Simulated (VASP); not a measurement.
# BAsH2 in VASP: notebook

Runs on BAsH2. Level: PBE+D3(BJ). Tasks: single point.

Program: VASP 6.6.1. These are calculated values, not measurements. Logs are shortened: lines on timing, memory, paths and dates and some standing lists are left out, and cuts for length are marked.

### Step 1. The cell of the first run

The cell holds a slab with vacuum, 4 atoms: a = 3.671 Å, b = 3.671 Å, c = 32.000 Å, α = 90.00°, β = 90.00°, γ = 120.00°.

### Step 2. Single point, PBE+D3(BJ)

File INCAR:

```
SYSTEM = BAsH2
ALGO     = Normal         ! electronic algorithm
DIPOL    = 0.5 0.5 0.497
EDIFF    = 1E-6           ! SCF threshold, eV
ENCUT    = 420            ! plane-wave cutoff, eV
GGA      = PE             ! functional
GGA_COMPAT= .FALSE.      
IDIPOL   = 3            
ISIF     = 2              ! what is computed and relaxed
ISMEAR   = 0              ! smearing method
IVDW     = 12             ! dispersion correction
LASPH    = .TRUE.         ! aspherical terms in the spheres
LCHARG   = .TRUE.         ! write CHGCAR
LDIPOL   = .TRUE.       
LELF     = .TRUE.         ! ELF
LREAL    = .FALSE.        ! projectors in reciprocal space
LVACPOTAV= .TRUE.       
LVHAR    = .TRUE.       
LWAVE    = .FALSE.        ! write WAVECAR
NBANDS   = 13             ! bands
NELM     = 120            ! most SCF steps
NELMDL   = -8           
PREC     = Accurate       ! precision mode
SIGMA    = 0.02           ! smearing width, eV
```

File KPOINTS:

```
k-points
0
G
  9 9 1
  0 0 0
```

File POSCAR:

```
BAsH2
1.0
    3.6710000000      0.0000000000      0.0000000000
   -1.8355000000      3.1791792573      0.0000000000
    0.0000000000      0.0000000000     32.0000000000
B As H
1 1 2
Direct
    0.3333333333      0.6666666667      0.5100750816
    0.6666666667      0.3333333333      0.4901360463
    0.3333333333      0.6666666667      0.5503813441
    0.6666666667      0.3333333333      0.4391625941
```

Potentials or basis: VASP PAW PBE potentials, release 64 (B, As, H).

On the command line:

```
cat potpaw_PBE.64/B/POTCAR potpaw_PBE.64/As/POTCAR potpaw_PBE.64/H/POTCAR > POTCAR
mpirun -np 1 vasp_std > vasp.out
```

OUTCAR:

```text
SYSTEM = BAsH2
   EDIFF = 1E-6
   ENCUT = 420
   GGA = PE
   ISIF = 2
   ISMEAR = 0
   IVDW = 12
   LASPH = .TRUE.
   LREAL = .FALSE.
   NELM = 120
   NELMDL = -8
   PREC = Accurate
 IVDW          = 12

 ion  position               nearest neighbor table
   1  0.333  0.667  0.510-   3 1.29   2 2.21   2 2.21   2 2.21
   2  0.667  0.333  0.490-   4 1.63   1 2.21   1 2.21   1 2.21
   3  0.333  0.667  0.550-   1 1.29
   4  0.667  0.333  0.439-   2 1.63

  LATTYP: Found a hexagonal cell.
 ALAT       =     3.6710000000
 C/A-ratio  =     8.7169708526

  Lattice vectors:

 A1 = (   3.6710000000,   0.0000000000,   0.0000000000)
 A2 = (  -1.8355000000,   3.1791792573,   0.0000000000)
 A3 = (   0.0000000000,   0.0000000000,  32.0000000000)

Analysis of symmetry for initial positions (statically):
=====================================================================
 Subroutine PRICEL returns:
 Original cell was already a primitive cell.

 Routine SETGRP: Setting up the symmetry group for a
 hexagonal supercell.

 Subroutine GETGRP returns: Found  6 space group operations
 (whereof  6 operations were pure point group operations)
 out of a pool of 24 trial point group operations.

The static configuration has the point symmetry C_3v.

Analysis of symmetry for dynamics (positions and initial velocities):
=====================================================================
 Subroutine PRICEL returns:
 Original cell was already a primitive cell.

 Routine SETGRP: Setting up the symmetry group for a
 hexagonal supercell.

 Subroutine GETGRP returns: Found  6 space group operations
 (whereof  6 operations were pure point group operations)
 out of a pool of 24 trial point group operations.

The dynamic configuration has the point symmetry C_3v.

 Subroutine INISYM returns: Found  6 space group operations
 (whereof  6 operations are pure point group operations),
 and found     1 'primitive' translations

----------------------------------------------------------------------------------------

                                     Primitive cell

  volume of cell :     373.4645

  direct lattice vectors                    reciprocal lattice vectors
     3.671000000  0.000000000  0.000000000     0.272405339  0.157273296  0.000000000
    -1.835500000  3.179179257  0.000000000     0.000000000  0.314546592  0.000000000
     0.000000000  0.000000000 32.000000000     0.000000000  0.000000000  0.031250000

  length of vectors
     3.671000000  3.671000000 32.000000000     0.314546592  0.314546592  0.031250000

  position of ions in fractional coordinates (direct lattice)
     0.333333333  0.666666667  0.510075082
     0.666666667  0.333333333  0.490136046
     0.333333333  0.666666667  0.550381344
     0.666666667  0.333333333  0.439162594

  ion indices of the primitive-cell ions
   primitive index   ion index
                 1           1
                 2           2
                 3           3
                 4           4

----------------------------------------------------------------------------------------

 KPOINTS: k-points

Automatic generation of k-mesh.
 Grid dimensions read from file:
 generate k-points for:    9    9    1

 Generating k-lattice:

  Cartesian coordinates                     Fractional coordinates (reciprocal lattice)
     0.030267260  0.017474811  0.000000000     0.111111111  0.000000000  0.000000000
     0.000000000  0.034949621  0.000000000     0.000000000  0.111111111  0.000000000
     0.000000000  0.000000000  0.031250000     0.000000000  0.000000000  1.000000000

  Length of vectors
     0.034949621  0.034949621  0.031250000

  Shift w.r.t. Gamma in fractional coordinates (k-lattice)
     0.000000000  0.000000000  0.000000000

 Subroutine IBZKPT returns following result:
 ===========================================

 Found     12 irreducible k-points:

 Following reciprocal coordinates:
            Coordinates               Weight
  0.000000  0.000000  0.000000      1.000000
  0.111111  0.000000  0.000000      6.000000
  0.222222  0.000000  0.000000      6.000000
  0.333333  0.000000  0.000000      6.000000
  0.444444  0.000000  0.000000      6.000000
  0.111111  0.111111  0.000000      6.000000
  0.222222  0.111111  0.000000     12.000000
  0.333333  0.111111  0.000000     12.000000
  0.444444  0.111111  0.000000      6.000000
  0.222222  0.222222  0.000000      6.000000
  0.333333  0.222222  0.000000     12.000000
  0.333333  0.333333  0.000000      2.000000
   k-points           NKPTS =     12   k-points in BZ     NKDIM =     12   number of bands    NBANDS=     13
   number of dos      NEDOS =    301   number of ions     NIONS =      4
   total plane-waves  NPLWV = 169344
   dimension x,y,z NGX =    28 NGY =   28 NGZ =  216
   dimension x,y,z NGXF=    56 NGYF=   56 NGZF=  432
   ions per type =               1   1   2
   NGX,Y,Z   is equivalent  to a cutoff of  12.68, 12.68, 11.22 a.u.
   NGXF,Y,Z  is equivalent  to a cutoff of  25.36, 25.36, 22.44 a.u.
 SYSTEM =  BAsH2
   PREC   = accura    normal or accurate (medium, high low for compatibility)
   ISTART =      0    job   : 0-new  1-cont  2-samecut
   ICHARG =      2    charge: 1-file 2-atom 10-const
   ISPIN  =      1    spin polarized calculation?
   LNONCOLLINEAR =      F non collinear calculations
   LSORBIT =      F    spin-orbit coupling
   LASPH  =      T    aspherical Exc in radial PAW
   ENCUT  =  420.0 eV  30.87 Ry    5.56 a.u.   6.13  6.13 53.47*2*pi/ulx,y,z
   NELM   =    120;   NELMIN=  2; NELMDL= -8     # of ELM steps
   EDIFF  = 0.1E-05   stopping-criterion for ELM
   LREAL  =      F    real-space projection
   EDIFFG = 0.1E-04   stopping-criterion for IOM
   NSW    =      0    number of steps for IOM
   IBRION =     -1    ionic relax: 0-MD 1-quasi-New 2-CG
   NFREE  =      0    steps in history (QN), initial steepest desc. (CG)
   ISIF   =      2    stress and relaxation
   ISYM   =      2    0-nonsym 1-usesym 2-fastsym
   POTIM  = 0.5000    time-step for ionic-motion
   TEBEG  =    0.0;   TEEND  =   0.0 temperature during run
   PSTRESS=    0.0 pullay stress
   NELECT =      10.0000    total number of electrons
   NUPDOWN=      -1.0000    fix difference up-down
   EMIN   =  10.00;   EMAX   =-10.00  energy-range for DOS
   EFERMI =   0.00;   METHOD = LEGACY
   ISMEAR =     0;   SIGMA  =   0.02  broadening in eV -4-tet -1-fermi 0-gaus
   EFERMI_NEDOS =   21; number of points for ismear=-14 and -15
   IALGO  =     38    algorithm
   IMIX   =      4    mixing-type and parameters
     AMIX     =   0.40;   BMIX     =  1.00
     AMIX_MAG =   1.60;   BMIX_MAG =  1.00
  volume/ion in A,a.u.               =      93.37       630.07
  Fermi-wavevector in a.u.,A,eV,Ry     =   0.489769  0.925530  3.263686  0.239874
  Thomas-Fermi vector in A             =   1.492278
   LORBIT       =      0    0 simple, 1 ext, 2 COOP (PROOUT), +10 PAW based schemes
   GGA     = PE    functional components
   LHFCALC =     F    Hartree Fock is set to
   AEXX    =    0.0000 exact exchange contribution
   IVDW    =    12    specifies the selected vdW correction
   LEPSILON=     F    determine dielectric tensor
   LRPA    =     F    only Hartree local field effects (RPA)
 non-spin polarized calculation
 Gauss-broadening in eV      SIGMA  =   0.02
  energy-cutoff  :      420.00
  volume of cell :      373.46
 maximum number of plane-waves:      7368
 NGX is ok and might be reduce to    28
   NGX = 13   NGY = 13   NGZ =107

 number of electron      10.0000000 magnetization

 dipolmoment           0.000000      0.000000     -0.000002 electrons x Angstroem

 number of electron       9.9999999 magnetization

 dipolmoment           0.000000      0.000000      0.051048 electrons x Angstroem

 Free energy of the ion-electron system (eV)
  ---------------------------------------------------
  ext. energy  EPLUGINS =         0.00000000
  ---------------------------------------------------
  free energy    TOTEN  =       -17.79426011 eV

  energy without entropy =      -17.79426011  energy(sigma->0) =      -17.79426011

 E-fermi :  -4.4043     XC(G=0):  -1.5408

 val. band max:       -4.5186102890   @ k =   0.0000   0.0000   0.0000
 cond. band min:      -2.0376608942   @ k =   0.0000   0.0000   0.0000
 fundamental gap:      2.4809493948
 Fermi energy:        -4.4042970108

 k-point     1 :       0.0000    0.0000    0.0000
  band No.  band energies     occupation
      1     -16.4110      2.00000
      2     -10.3222      2.00000
      3      -6.6159      2.00000
      4      -4.5186      2.00000
      5      -4.5186      2.00000
      6      -2.0377      0.00000
      7      -0.6237      0.00000
      8       0.3231      0.00000
      9       0.3231      0.00000
     10       0.5215      0.00000
     11       0.6791      0.00000
     12       1.0458      0.00000
     13       1.4518      0.00000

 k-point     2 :       0.1111    0.0000    0.0000
  band No.  band energies     occupation
      1     -16.2821      2.00000
      2     -10.2681      2.00000
      3      -6.6571      2.00000
      4      -5.5410      2.00000
      5      -4.7904      2.00000
      6      -1.2690      0.00000
      7      -0.5597      0.00000
      8       0.3568      0.00000
      9       0.7045      0.00000
     10       0.7917      0.00000
     11       0.9123      0.00000
     12       1.2294      0.00000
     13       1.6305      0.00000
[... 129 lines left out ...]
 k-point    11 :       0.3333    0.2222    0.0000
  band No.  band energies     occupation
      1     -14.6891      2.00000
      2     -11.0177      2.00000
      3      -8.0173      2.00000
      4      -7.5718      2.00000
      5      -6.7456      2.00000
      6      -0.0845      0.00000
      7       0.7220      0.00000
      8       1.4637      0.00000
      9       2.1061      0.00000
     10       3.4758      0.00000
     11       3.7133      0.00000
     12       4.0019      0.00000
     13       4.2218      0.00000

 k-point    12 :       0.3333    0.3333    0.0000
  band No.  band energies     occupation
      1     -14.5323      2.00000
      2     -11.1082      2.00000
      3      -8.0188      2.00000
      4      -7.8337      2.00000
      5      -6.8509      2.00000
      6       0.0578      0.00000
      7       0.6901      0.00000
      8       1.9908      0.00000
      9       2.7255      0.00000
     10       3.5548      0.00000
     11       3.9815      0.00000
     12       4.4860      0.00000
     13       4.6488      0.00000

------------------------ aborting loop because EDIFF is reached ----------------------------------------

 Edisp (eV)   -0.31872

 E8    (eV) :    -0.1221

  FORCE on cell =-STRESS in cart. coord.  units (eV):
  Direction    XX          YY          ZZ          XY          YZ          ZX
  --------------------------------------------------------------------------------------
  -------------------------------------------------------------------------------------
  Total      -4.36115    -4.36115    -4.87563     0.00000    -0.00000     0.00000
  in kB     -18.70950   -18.70950   -20.91665     0.00000    -0.00000     0.00000
  external pressure =      -19.45 kB  Pullay stress =        0.00 kB

 VOLUME and BASIS-vectors are now :
 -----------------------------------------------------------------------------
  energy-cutoff  :      420.00
  volume of cell :      373.46
      direct lattice vectors                 reciprocal lattice vectors
     3.671000000  0.000000000  0.000000000     0.272405339  0.157273296  0.000000000
    -1.835500000  3.179179257  0.000000000     0.000000000  0.314546592  0.000000000
     0.000000000  0.000000000 32.000000000     0.000000000  0.000000000  0.031250000

 POSITION                                       TOTAL-FORCE (eV/Angst)
 -----------------------------------------------------------------------------------
     -0.00000      2.11945     16.32240         0.000000     -0.000000      0.590884
      1.83550      1.05973     15.68435        -0.000000      0.000000     -0.451512
     -0.00000      2.11945     17.61220         0.000000      0.000000     -1.514479
      1.83550      1.05973     14.05320        -0.000000      0.000000      1.375107
 -----------------------------------------------------------------------------------
    total drift:                                0.000000     -0.000000     -0.000185

  FREE ENERGIE OF THE ION-ELECTRON SYSTEM (eV)
  ---------------------------------------------------
  free  energy   TOTEN  =       -18.1129839891 eV

  energy  without entropy=      -18.1129839891  energy(sigma->0) =      -18.11298399

 vacuum level on the upper side and lower side of the slab         1.246         0.455
```

Wall time 1.7 min (1 thread of Intel Xeon 8481C, shared host); peak memory 0.42 GiB.

Results:

| Item | Value |
| --- | --- |
| Free energy | -18.1130 eV |
| Largest force | 1.514 eV/Å |
| Band gap on the k mesh | 2.48 eV |
| Dispersion energy per atom | -0.080 eV |

Forces in eV/Å, atoms in the order of the input:
```
B    0.000  0.000  0.591
As   0.000  0.000 -0.452
H    0.000  0.000 -1.514
H    0.000  0.000  1.375
```

### Step 3. Single point, PBE+D3(BJ)

This run uses another cell than the first one.

File INCAR:

```
PREC = Accurate ; ENCUT = 420
EDIFF = 1E-6 ; ISMEAR = 0
SIGMA = 0.02 ; LREAL = F
LASPH = T ; NELM = 120
ALGO = Normal ; ISIF = 2
LWAVE = F ; LCHARG = F
LDIPOL = T ; IDIPOL = 3
DIPOL = 0.5 0.5 0.497 ; GGA = PE
IVDW = 12 ; NBANDS = 13
GGA_COMPAT = F ; NELMDL = -8
```

File KPOINTS:

```
regular mesh
0
Gamma
  9 9 1
```

File POSCAR:

```
BAsH2
1.0
    3.2180000000      0.0000000000      0.0000000000
   -1.6090000000      2.7868697494      0.0000000000
    0.0000000000      0.0000000000     32.0000000000
B As H
1 1 2
Direct
    0.3333333333      0.6666666667      0.5075940768
    0.6666666667      0.3333333333      0.4908876415
    0.3333333333      0.6666666667      0.5413657191
    0.6666666667      0.3333333333      0.4481782191
```

Potentials or basis: VASP PAW PBE potentials, release 64 (B, As, H).

On the command line:

```
cat potpaw_PBE.64/B/POTCAR potpaw_PBE.64/As/POTCAR potpaw_PBE.64/H/POTCAR > POTCAR
mpirun -np 1 vasp_std > vasp.out
```

Wall time 49 s (1 thread of Intel Xeon 8481C, shared host); peak memory 0.35 GiB.

It converged, with:

```
Free energy                : -17.7759 eV
Largest force              : 4.193 eV/Å
Band gap on the k mesh     : 3.52 eV
Dispersion energy per atom : -0.107 eV
```

Forces on the atoms (eV/Å):
```
B    0.000  0.000 -1.960
As   0.000  0.000  2.344
H    0.000  0.000  3.809
H    0.000  0.000 -4.193
```

Levels at points of the mesh, in eV from the valence-band top:
```
           k point  band 3  band 4  band 5  band 6  band 7  band 8
(0.00, 0.00, 0.00)   -2.75    0.00    0.00    3.52    4.26    4.51
```

(Part 1 of 2 ends here.)
